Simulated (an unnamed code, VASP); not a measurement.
BP: VASP beside the unnamed code

```
B P
1.0
     0.03593    2.25888    2.25888
     2.25888    0.03593    2.25888
     2.25888    2.25888    0.03593
B P
1 1
Cartesian
  0.0031 0.0031 0.0031
  1.1354 1.1354 1.1354
```

Change from the starting cell: epitaxial_111 strain -2.0%.

Alike in both runs: task single point; functional r2SCAN; k mesh 10 × 10 × 10; no spin polarisation.

|  | VASP | unnamed code |
| --- | --- | --- |
| version | VASP 6.6.1 | unnamed code |
| potentials or method | VASP PAW PBE potentials, release 64 (B, P) | plane waves, PAW |
| plane-wave cutoff (eV) | 520 | 500 |
| occupations | gaussian, width 0.01 eV | fixed |
| valence electrons in the cell | 8 | 8 |

The unnamed code gave:

* gap on the k mesh at the Fermi level (eV): 1.26
* pressure (GPa): 6.7
* traceless stress, the component that is largest in VASP (GPa): -3.38

Problem. Which values does VASP return?

Solution. gap on the k mesh at the Fermi level (eV): 1.29; pressure (GPa): 6.2; traceless stress, the component that is largest in VASP (GPa): -3.39.

VASP's potentials were made for PBE, not for r2SCAN.

Cost of the runs:

- unnamed code: 3 s of wall time on 2 threads of an AMD EPYC 7R13 (Zen 3), started by `dft run input.yaml --threads 2 --pin off --max-ram 29491MiB --backend cpu --events-out ev --progress --plain --runs-dir out`.

Each run was timed once on a shared host, so it is rough. A run may also have computed things that aren't shown. The unnamed code was a development build. These times show the scale of the cost.
